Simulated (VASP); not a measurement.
# B16N16O (a cell with a defect) in VASP: notebook

The runs below take B16N16O (a cell with a defect) through single point, with PBE.

Everything below comes from runs of VASP 6.6.1. Logs are shortened: lines on timing, memory, paths and dates and some standing lists are left out, and cuts for length are marked.

## 1. The cell of the first run

The cell holds a defect, 33 atoms: a = 6.277 Å, b = 6.277 Å, c = 6.277 Å, α = 109.47°, β = 109.47°, γ = 109.47°.

## 2. Single point, PBE

File INCAR:

```
SYSTEM = B16N16O
ALGO = Normal
EDIFF = 1E-6
ENCUT = 520
GGA = PE
GGA_COMPAT = .FALSE.
ISIF = 2
ISMEAR = -1
LASPH = .TRUE.
LCHARG = .FALSE.
LREAL = Auto
LWAVE = .FALSE.
NBANDS = 89
NELM = 120
PREC = Accurate
SIGMA = 0.01
```

File KPOINTS:

```
k-points
0
G
  1 1 1
  0 0 0
```

File POSCAR:

```
B16N16O
1.0
   -3.6241103800      3.6241103800     -3.6241103800
    3.6241103800      3.6241103800      3.6241103800
    3.6241103800     -3.6241103800     -3.6241103800
B N O
16 16 1
Direct
   -0.0020816143     -0.0025210325     -0.0037199474
    0.0057717613      0.2655919382      0.7472716656
   -0.0000736733      0.4994963757      0.4919897059
   -0.0052514957      0.7474642646      0.2393246643
    0.2547690062     -0.0025446245      0.7394038037
    0.2441040441      0.2440481683      0.4810122533
    0.2186898071      0.4765973767      0.2224563867
    0.2465353994      0.7460101146     -0.0119796296
    0.5029463258      0.0013630931      0.4930705229
    0.4903814491      0.2275810926      0.2318526236
    0.4809536182      0.4765599882     -0.0398125291
    0.4978634232      0.7474547450      0.7362837276
    0.7515757564      0.0013332927      0.2444234328
    0.7395103126      0.2440528591     -0.0143970505
    0.7505048729      0.4995032740      0.7414038808
    0.8097730732      0.8081645405      0.5512772213
   -0.0034226331     -0.0033093639      0.2396915129
   -0.0185551744      0.2407847467     -0.0164091305
    0.0020022845      0.5057787451      0.7434747338
    0.0121752638      0.7543972764      0.4992939812
    0.2443000922     -0.0105170638     -0.0142268018
    0.2420745805      0.2407589473      0.7229434883
    0.2470032384      0.4947063726      0.4840714868
    0.2431319435      0.7434596956      0.2353217509
    0.4981905380     -0.0033268854      0.7380560247
    0.4974934014      0.2480222470      0.4878537943
    0.4278518967      0.4163282411      0.1693096886
    0.4938268464      0.7434452093     -0.0153589417
    0.7729623842      0.0391860305      0.5144585304
    0.7463857930      0.2479997588      0.2389891337
    0.7425863778      0.4947072004     -0.0115295881
    0.7578330161      0.7544159016      0.7537162817
    0.5866566625     -0.3305418087      0.3281305963
```

Potentials or basis: VASP PAW PBE potentials, release 64 (B, N, O).

Launch:

```bash
> cat potpaw_PBE.64/B/POTCAR potpaw_PBE.64/N/POTCAR potpaw_PBE.64/O/POTCAR > POTCAR
> mpirun -np 1 vasp_gam > vasp.out
```

OUTCAR:

```text
SYSTEM = B16N16O
   EDIFF = 1E-6
   ENCUT = 520
   GGA = PE
   ISIF = 2
   ISMEAR = -1
   LASPH = .TRUE.
   LREAL = Auto
   NELM = 120
   PREC = Accurate

 ion  position               nearest neighbor table
   1  0.998  0.997  0.996-  32 1.52  17 1.53  21 1.59  18 1.59
   2  0.006  0.266  0.747-  29 1.45  19 1.52  22 1.59  18 1.59
   3  1.000  0.499  0.492-  20 1.56  19 1.56  23 1.58  30 1.59
   4  0.995  0.747  0.239-  17 1.56  24 1.58  31 1.58  20 1.58
   5  0.255  0.997  0.739-  20 1.52  25 1.53  21 1.59  22 1.59
   6  0.244  0.244  0.481-  22 1.53  17 1.54  23 1.56  26 1.57
   7  0.219  0.477  0.222-  18 1.49  23 1.55  27 1.59  24 1.60  33 1.95
   8  0.247  0.746  0.988-  19 1.53  21 1.54  28 1.56  24 1.56
   9  0.503  0.001  0.493-  25 1.56  26 1.57  29 1.58  24 1.62
  10  0.490  0.228  0.232-  27 1.49  21 1.53  26 1.55  30 1.55
  11  0.481  0.477  0.960-  22 1.49  31 1.55  27 1.59  28 1.60  33 1.95
  12  0.498  0.747  0.736-  25 1.56  28 1.58  23 1.58  32 1.58
  13  0.752  0.001  0.244-  17 1.56  30 1.57  29 1.58  28 1.62
  14  0.740  0.244  0.986-  18 1.53  25 1.54  31 1.56  30 1.57
  15  0.751  0.500  0.741-  32 1.56  19 1.56  31 1.58  26 1.59
  16  0.810  0.808  0.551-  33 1.32  20 1.52  32 1.52  29 1.62
  17  0.997  0.997  0.240-   1 1.53   6 1.54  13 1.56   4 1.56
[... 14 lines left out ...]
  32  0.758  0.754  0.754-   1 1.52  16 1.52  15 1.56  12 1.58
  33  0.587  0.669  0.328-  27 1.32  16 1.32  11 1.95   7 1.95

  LATTYP: Found a body centered cubic cell.
 ALAT       =     7.2482207600

  Lattice vectors:

 A1 = (  -3.6241103800,   3.6241103800,  -3.6241103800)
 A2 = (   3.6241103800,   3.6241103800,   3.6241103800)
 A3 = (   3.6241103800,  -3.6241103800,  -3.6241103800)

Analysis of symmetry for initial positions (statically):
=====================================================================
 Subroutine PRICEL returns:
 Original cell was already a primitive cell.

 Routine SETGRP: Setting up the symmetry group for a
 body centered cubic supercell.

 Subroutine GETGRP returns: Found  1 space group operations
 (whereof  1 operations were pure point group operations)
 out of a pool of 48 trial point group operations.

The static configuration has the point symmetry C_1 .

Analysis of symmetry for dynamics (positions and initial velocities):
=====================================================================
 Subroutine PRICEL returns:
 Original cell was already a primitive cell.

 Routine SETGRP: Setting up the symmetry group for a
 body centered cubic supercell.

 Subroutine GETGRP returns: Found  1 space group operations
 (whereof  1 operations were pure point group operations)
 out of a pool of 48 trial point group operations.

The dynamic configuration has the point symmetry C_1 .

 Subroutine INISYM returns: Found  1 space group operations
 (whereof  1 operations are pure point group operations),
 and found     1 'primitive' translations

----------------------------------------------------------------------------------------

                                     Primitive cell

  volume of cell :     190.3988

  direct lattice vectors                    reciprocal lattice vectors
    -3.624110380  3.624110380 -3.624110380     0.000000000  0.137964893 -0.137964893
     3.624110380  3.624110380  3.624110380     0.137964893  0.137964893  0.000000000
     3.624110380 -3.624110380 -3.624110380     0.137964893  0.000000000 -0.137964893

  length of vectors
     6.277143310  6.277143310  6.277143310     0.195111823  0.195111823  0.195111823

  position of ions in fractional coordinates (direct lattice)
     0.997918386  0.997478968  0.996280053
     0.005771761  0.265591938  0.747271666
     0.999926327  0.499496376  0.491989706
     0.994748504  0.747464265  0.239324664
     0.254769006  0.997455376  0.739403804
     0.244104044  0.244048168  0.481012253
[... 25 lines left out ...]
     0.757833016  0.754415902  0.753716282
     0.586656662  0.669458191  0.328130596

  ion indices of the primitive-cell ions
   primitive index   ion index
                 1           1
                 2           2
                 3           3
                 4           4
                 5           5
                 6           6
[... 25 lines left out ...]
                32          32
                33          33

----------------------------------------------------------------------------------------

 KPOINTS: k-points

Automatic generation of k-mesh.
 Grid dimensions read from file:
 generate k-points for:    1    1    1

 Generating k-lattice:

  Cartesian coordinates                     Fractional coordinates (reciprocal lattice)
     0.000000000  0.137964893 -0.137964893     1.000000000  0.000000000  0.000000000
     0.137964893  0.137964893  0.000000000     0.000000000  1.000000000  0.000000000
     0.137964893  0.000000000 -0.137964893     0.000000000  0.000000000  1.000000000

  Length of vectors
     0.195111823  0.195111823  0.195111823

  Shift w.r.t. Gamma in fractional coordinates (k-lattice)
     0.000000000  0.000000000  0.000000000

 Subroutine IBZKPT returns following result:
 ===========================================

 Found      1 irreducible k-points:

 Following reciprocal coordinates:
            Coordinates               Weight
  0.000000  0.000000  0.000000      1.000000
   k-points           NKPTS =      1   k-points in BZ     NKDIM =      1   number of bands    NBANDS=     89
   number of dos      NEDOS =    301   number of ions     NIONS =     33
   total plane-waves  NPLWV = 110592
   dimension x,y,z NGX =    48 NGY =   48 NGZ =   48
   dimension x,y,z NGXF=    96 NGYF=   96 NGZF=   96
   ions per type =              16  16   1
   NGX,Y,Z   is equivalent  to a cutoff of  12.71, 12.71, 12.71 a.u.
   NGXF,Y,Z  is equivalent  to a cutoff of  25.42, 25.42, 25.42 a.u.
 SYSTEM =  B16N16O
   PREC   = accura    normal or accurate (medium, high low for compatibility)
   ISTART =      0    job   : 0-new  1-cont  2-samecut
   ICHARG =      2    charge: 1-file 2-atom 10-const
   ISPIN  =      1    spin polarized calculation?
   LNONCOLLINEAR =      F non collinear calculations
   LSORBIT =      F    spin-orbit coupling
   LASPH  =      T    aspherical Exc in radial PAW
   ENCUT  =  520.0 eV  38.22 Ry    6.18 a.u.  11.67 11.67 11.67*2*pi/ulx,y,z
   NELM   =    120;   NELMIN=  2; NELMDL= -5     # of ELM steps
   EDIFF  = 0.1E-05   stopping-criterion for ELM
   LREAL  =      T    real-space projection
   EDIFFG = 0.1E-04   stopping-criterion for IOM
   NSW    =      0    number of steps for IOM
   IBRION =     -1    ionic relax: 0-MD 1-quasi-New 2-CG
   NFREE  =      0    steps in history (QN), initial steepest desc. (CG)
   ISIF   =      2    stress and relaxation
   ISYM   =      2    0-nonsym 1-usesym 2-fastsym
   POTIM  = 0.5000    time-step for ionic-motion
   TEBEG  =    0.0;   TEEND  =   0.0 temperature during run
   PSTRESS=    0.0 pullay stress
   NELECT =     134.0000    total number of electrons
   NUPDOWN=      -1.0000    fix difference up-down
   EMIN   =  10.00;   EMAX   =-10.00  energy-range for DOS
   EFERMI =   0.00;   METHOD = LEGACY
   ISMEAR =    -1;   SIGMA  =   0.01  broadening in eV -4-tet -1-fermi 0-gaus
   EFERMI_NEDOS =   21; number of points for ismear=-14 and -15
   IALGO  =     38    algorithm
   IMIX   =      4    mixing-type and parameters
     AMIX     =   0.40;   BMIX     =  1.00
     AMIX_MAG =   1.60;   BMIX_MAG =  1.00
  volume/ion in A,a.u.               =       5.77        38.94
  Fermi-wavevector in a.u.,A,eV,Ry     =   1.456202  2.751823 28.851492  2.120525
  Thomas-Fermi vector in A             =   2.573148
   LORBIT       =      0    0 simple, 1 ext, 2 COOP (PROOUT), +10 PAW based schemes
   GGA     = PE    functional components
   LHFCALC =     F    Hartree Fock is set to
   AEXX    =    0.0000 exact exchange contribution
   IVDW    =     0    specifies the selected vdW correction
   LEPSILON=     F    determine dielectric tensor
   LRPA    =     F    only Hartree local field effects (RPA)
 non-spin polarized calculation
  energy-cutoff  :      520.00
  volume of cell :      190.40
 maximum number of plane-waves:      2545
 NGX is ok and might be reduce to    48

 number of electron     134.0000001 magnetization

 Free energy of the ion-electron system (eV)
  ---------------------------------------------------
  ext. energy  EPLUGINS =         0.00000000
  ---------------------------------------------------
  free energy    TOTEN  =      -274.97964264 eV

  energy without entropy =     -274.97964264  energy(sigma->0) =     -274.97964264

 E-fermi :   7.8835     XC(G=0): -12.9364

 val. band max:        7.6089120702   @ k =   0.0000   0.0000   0.0000
 cond. band min:      11.6696704753   @ k =   0.0000   0.0000   0.0000
 fundamental gap:      4.0607584050
 Fermi energy:         7.8835307087

 k-point     1 :       0.0000    0.0000    0.0000
  band No.  band energies     occupation
      1     -16.2874      2.00000
      2     -12.2716      2.00000
      3     -10.0813      2.00000
      4      -9.3214      2.00000
      5      -9.2839      2.00000
      6      -9.1449      2.00000
[... 71 lines left out ...]
     78      16.9589      0.00000
     79      16.9805      0.00000
 [bands above 79 left out]

------------------------ aborting loop because EDIFF is reached ----------------------------------------

  FORCE on cell =-STRESS in cart. coord.  units (eV):
  Direction    XX          YY          ZZ          XY          YZ          ZX
  --------------------------------------------------------------------------------------
  -------------------------------------------------------------------------------------
  Total       24.8561634     24.8510732     29.6380648     17.5500452    -12.6743758    -12.6824782
  in kB      209.1608686    209.1180349    249.3998483    147.6809853   -106.6529621   -106.7211424
  external PRESSURE =     222.5595839 kB  Pullay stress =       0.0000000 kB

 VOLUME and BASIS-vectors are now :
 -----------------------------------------------------------------------------
  energy-cutoff  :      520.00
  volume of cell :      190.40
      direct lattice vectors                 reciprocal lattice vectors
    -3.624110380  3.624110380 -3.624110380     0.000000000  0.137964893 -0.137964893
     3.624110380  3.624110380  3.624110380     0.137964893  0.137964893  0.000000000
     3.624110380 -3.624110380 -3.624110380     0.137964893  0.000000000 -0.137964893

 POSITION                                       TOTAL-FORCE (eV/Angst)
 -----------------------------------------------------------------------------------
      3.60904      3.62091     -3.61222         0.004346      0.021581     -0.003156
      3.64981     -1.72474     -1.76658         0.007268      0.007155     -0.029530
     -0.03059      3.65105     -3.59664        -0.005271     -0.002764      0.003002
     -0.02885      5.44663     -1.76352        -0.003198     -0.003206     -0.002156
      5.37126      1.85852      0.01190         0.019907      0.004886     -0.001755
      1.74304      0.02588     -1.74344        -0.004398      0.008071      0.002697
[... 25 lines left out ...]
      2.71917      2.74901     -2.74394        -0.008576     -0.017471      0.009715
      1.48926      3.36312     -0.88910         0.133512      0.125940     -0.019831
 -----------------------------------------------------------------------------------
    total drift:                                0.000311      0.002877     -0.001317

  FREE ENERGIE OF THE ION-ELECTRON SYSTEM (eV)
  ---------------------------------------------------
  free  energy   TOTEN  =      -274.9796426382 eV

  energy  without entropy=     -274.9796426382  energy(sigma->0) =     -274.97964264
```

Wall time 76 s (1 thread of Intel Xeon 8481C, shared host); peak memory 0.32 GiB.

What came out:

- Free energy: -274.9796 eV
- Pressure: 22.3 GPa
- Largest force: 0.228 eV/Å
- Band gap on the k mesh: 4.06 eV

Forces on the atoms (eV/Å):
```
B    0.004  0.022 -0.003
B    0.007  0.007 -0.030
B   -0.005 -0.003  0.003
B   -0.003 -0.003 -0.002
B    0.020  0.005 -0.002
B   -0.004  0.008  0.003
B    0.019  0.015  0.000
B    0.003  0.002 -0.012
B   -0.020 -0.007  0.003
B    0.000  0.000 -0.012
B    0.015  0.023  0.006
B   -0.004  0.000  0.005
B   -0.002 -0.019  0.001
B    0.005 -0.004  0.001
B   -0.004 -0.005  0.002
B    0.048  0.050 -0.043
N   -0.002 -0.005  0.002
N   -0.020 -0.006  0.006
N    0.002  0.000  0.011
N   -0.018 -0.006  0.005
N    0.002 -0.001  0.017
N   -0.009 -0.016  0.007
N    0.005  0.003 -0.005
N    0.002  0.001 -0.006
N   -0.003  0.000  0.000
N    0.007  0.002 -0.003
N   -0.156 -0.160  0.049
N   -0.001  0.004 -0.006
N   -0.022 -0.022  0.018
N    0.004  0.007  0.001
N    0.004  0.001 -0.004
N   -0.009 -0.017  0.010
O    0.134  0.126 -0.020
```

Stress tensor (GPa, compression positive):
```
 20.92  14.77 -10.67
 14.77  20.91 -10.67
-10.67 -10.67  24.94
```

Caveat: the k points lie up to 1.23 Å⁻¹ apart.

## 3. Single point, PBE

File INCAR:

```
SYSTEM = B16N16O
  ALGO = Normal
  EDIFF = 1E-6
  ENCUT = 520
  GGA = PE
  GGA_COMPAT = .FALSE.
  ISIF = 2
  ISMEAR = -1
  LASPH = .TRUE.
  LCHARG = .FALSE.
  LREAL = Auto
  LWAVE = .FALSE.
  NBANDS = 89
  NELM = 120
  PREC = Accurate
  SIGMA = 0.01
```

KPOINTS is that of step 2.

File POSCAR:

```
B16N16O
1.0
   -3.6241103800      3.6241103800     -3.6241103800
    3.6241103800      3.6241103800      3.6241103800
    3.6241103800     -3.6241103800     -3.6241103800
B N O
16 16 1
Direct
   -0.0203408540     -0.0145288069     -0.0263194246
    0.0523517443      0.3149513619      0.8089640471
   -0.0203404401      0.4798213403      0.4796337081
   -0.0128107301      0.7381858496      0.2321724263
    0.2433081246     -0.0110566445      0.7312710492
    0.2431880952      0.2371742055      0.4828194554
    0.2344190466      0.4897651600      0.2426792806
    0.2344427765      0.7488055593     -0.0161784532
    0.4756520413     -0.0224983490      0.4714205200
    0.4777709061      0.2284130209      0.2233570215
    0.5080892431      0.5017260263     -0.0043100233
    0.4776648111      0.7292996688      0.7222292440
    0.7133561699     -0.0291586042      0.2042502635
    0.7330848736      0.2382725440     -0.0189410622
    0.7331268150      0.4871435511      0.7323503486
    0.7134354997      0.7105636225      0.4649267885
   -0.0201288019     -0.0181759089      0.2228636590
   -0.0104243514      0.2500615061     -0.0027850973
   -0.0103143933      0.5035797226      0.7443835085
   -0.0200881023      0.7292935984      0.4760437236
    0.2302577495     -0.0118091050     -0.0249669548
    0.3041616795      0.2655775898      0.7596636723
    0.2301148179      0.4809458922      0.4820453344
    0.2348948875      0.7393248878      0.2333549234
    0.4865925193     -0.0196188837      0.7245085620
    0.4866224577      0.2305957635      0.4743911801
    0.4756709425      0.4731494961      0.2271674739
    0.4755818171      0.7331203306     -0.0330751515
    0.6734361661     -0.0741165339      0.4197230052
    0.7270598088      0.2300619773      0.2265408373
    0.7479551437      0.4947283090     -0.0112124068
    0.7270035191      0.7325417059      0.7239721545
    0.9606753479      0.0980353694      0.5908604528
```

Potentials or basis: VASP PAW PBE potentials, release 64 (B, N, O).

Launch:

```bash
> cat potpaw_PBE.64/B/POTCAR potpaw_PBE.64/N/POTCAR potpaw_PBE.64/O/POTCAR > POTCAR
> mpirun -np 1 vasp_gam > vasp.out
```

Run time: 55 s. Hardware: 1 thread of Intel Xeon 8481C, shared host; peak memory 0.32 GiB.

Results (log left out):

* Free energy: -273.9671 eV
* Pressure: 22.4 GPa
* Largest force: 5.433 eV/Å
* Band gap on the k mesh: 3.60 eV

Forces on the atoms (eV/Å):
```
B   -0.049  0.120 -0.209
B   -0.699 -0.287  0.305
B   -0.052  0.210 -0.116
B   -0.006  0.025 -0.025
B    0.145 -0.036 -0.061
B    0.144  0.065  0.036
B   -0.246  0.076  0.044
B   -0.247 -0.043 -0.077
B    1.069  0.205 -0.209
B    0.022  0.161 -0.211
B   -0.010 -0.071  0.069
B    0.024  0.210 -0.165
B    0.063  0.384 -0.519
B    0.071  0.110 -0.205
B    0.069  0.204 -0.107
B    0.059  0.522 -0.380
N   -0.024  0.255 -0.197
N   -0.321 -0.020 -0.051
N   -0.327  0.050  0.022
N   -0.033  0.194 -0.255
N   -0.016  0.055 -0.243
N    0.109 -0.435  0.445
N   -0.015  0.246 -0.055
N   -0.488 -0.469  0.471
N    0.350  0.073 -0.156
N    0.351  0.157 -0.072
N   -0.006  0.260 -0.122
N   -0.005  0.122 -0.262
N    0.076  1.166 -1.159
N    0.010  0.187 -0.221
N   -0.004 -0.052  0.056
N    0.011  0.223 -0.186
O   -0.024 -3.868  3.814
```

Stress tensor (GPa, compression positive):
```
 26.94   8.22  -8.26
  8.22  20.05 -14.42
 -8.26 -14.42  20.13
```

Levels at points of the mesh, in eV from the valence-band top:
```csv
k point,band 63,band 64,band 65,band 66,band 67,band 68,band 69,band 70,band 71,band 72
"(0.00, 0.00, 0.00)",-1.28,-0.92,-0.41,-0.31,0.00,3.60,4.51,5.41,6.02,6.97
```

Caveat: the k points lie up to 1.23 Å⁻¹ apart.
